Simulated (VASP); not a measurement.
Wanted: the native input for a VASP 6.6.1 run.

| Property | Result |
| --- | --- |
| Task | relaxation of cell and atoms |
| Functional | PBE |
| Potentials or basis | VASP PAW PBE potentials, release 64 (La, Si, O) |
| Cutoff | 600 eV |
| k mesh | 6 × 6 × 4 |
| Occupations | gaussian, width 0.1 eV |
| Spin | no spin polarisation |
| Dipole correction | no |
| Further INCAR settings | ALGO = Normal; EDIFF = 1e-07; IBRION = 2; EDIFFG = -0.04; NSW = 90; ISIF = 3 |

The structure of LaSiO lies in POSCAR:

```
LaSiO
1.0
    3.9052286400      0.0000000000      0.0000000000
   -1.9526143200      3.3820272100      0.0000000000
    0.0000000000      0.0000000000      3.8239399100
La Si O
1 1 1
Direct
    0.0000000000      0.0000000000      0.5000000000
    0.6666666700      0.3333333300      0.0000000000
    0.3333333300      0.6666666700      0.0000000000
```

The cell was generated, and may not be a known phase.

These files were run (other wordings do the same):

INCAR

```
ALGO = Normal
EDIFF = 1E-7
EDIFFG = -0.04
ENCUT = 600
GGA = PE
GGA_COMPAT = F
IBRION = 2
ISIF = 3
ISMEAR = 0
LASPH = T
LCHARG = F
LMAXMIX = 6
LREAL = F
LWAVE = F
NELM = 200
NELMIN = 4
NSW = 90
PREC = Accurate
SIGMA = 0.1
```

KPOINTS

```
k-points
0
Gamma
  6 6 4
```

Potentials or basis: VASP PAW PBE potentials, release 64 (La, Si, O).

Run with:

```bash
$ cat potpaw_PBE.64/La/POTCAR potpaw_PBE.64/Si/POTCAR potpaw_PBE.64/O/POTCAR > POTCAR
$ mpirun -np 1 vasp_std > vasp.out
```

It gave:

```yaml
Relaxed_volume: 18.09 Å³/atom
Relaxed_cell: a = 3.852 Å, b = 3.852 Å, c = 4.224 Å, α = 90.00°, β = 90.00°, γ = 120.00°
Space_group_after_relaxing_to_0.1_Å: P-6m2 (No. 187)
Energy_gained_by_relaxing: 54.7 meV/atom
Ionic_steps: 8
Pressure_after_relaxing: 0.0 GPa
Band_gap_on_the_k_mesh: zero (an odd number of electrons rules out a gap without spin polarisation)
```

Caveat: the k points lie up to 0.37 Å⁻¹ apart in the final cell, too coarse for converged energies and pressures of a metal; spin-orbit coupling is left out, which moves the levels of the heavy elements; an odd number of electrons without spin polarisation forces a metal; a magnetic or distorted state may lie lower.

It took 3.3 min on 1 thread of Intel Xeon 8481C, on a shared host, peak memory 0.2 GiB.
